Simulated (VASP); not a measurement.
Input of a VASP 6.6.1 run:

The input INCAR:

```
ALGO     = Normal         # electronic algorithm
EDIFF    = 1E-8           # SCF threshold, eV
ENCUT    = 520            # plane-wave cutoff, eV
GGA      = PS             # functional
ISIF     = 2              # what is computed and relaxed
ISMEAR   = -1             # smearing method
LASPH    = True           # aspherical terms in the spheres
LCHARG   = False          # write CHGCAR
LEFG     = True         
LREAL    = False          # projectors in reciprocal space
LWAVE    = False          # write WAVECAR
NBANDS   = 21             # bands
NELM     = 100            # most SCF steps
PREC     = Accurate       # precision mode
SIGMA    = 0.02           # smearing width, eV
```

The input KPOINTS:

```
k-points
0
Gamma
  9 9 6
```

POSCAR

```
ZrH
1.0
    3.2427916985      0.0000000000      0.0000000000
    0.0000000000      3.2427916985      0.0000000000
    0.0000000000      0.0000000000      5.0469600000
Zr H
2 2
Direct
    0.0000000000      0.5000000000      0.0000000000
    0.5000000000      0.0000000000      0.5000000000
    0.0000000000      0.0000000000      0.7500000000
    0.0000000000      0.0000000000      0.2500000000
```

Potentials or basis: VASP PAW PBE potentials, release 64 (Zr_sv, H).

The run is started by

```console
$ cat potpaw_PBE.64/Zr_sv/POTCAR potpaw_PBE.64/H/POTCAR > POTCAR
$ mpirun -np 1 vasp_std > vasp.out
```

Question: What does it give for the pressure?

Answer: -4.9 GPa.

Question: Estimate the band gap on the k mesh.

Answer: Zero (bands 13 and 14 overlap by 0.92 eV).

Electric field gradients, principal values (V/Å²):
| atom | least | middle | greatest (by size) |
| --- | --- | --- | --- |
| 1 Zr | -34.188 | -41.643 | 75.831 |
| 2 Zr | -34.188 | -41.643 | 75.831 |
| 3 H | -0.477 | -0.477 | 0.954 |
| 4 H | -0.477 | -0.477 | 0.954 |

Caveat: the cell differs from its parent crystal (zz strain of +2 %); the cell stands under tension; without QUAD_EFG the Cq values of the log hold for a quadrupole moment of 1 mb, not for the nuclei; the PAW data sets were made with another functional, which shifts forces and pressure a little.

The VASP run behind this (4 atoms in its input) took 84 s (wall time) on one MPI rank of virtual AMD Turin. The host was shared with other jobs, which can slow a run.
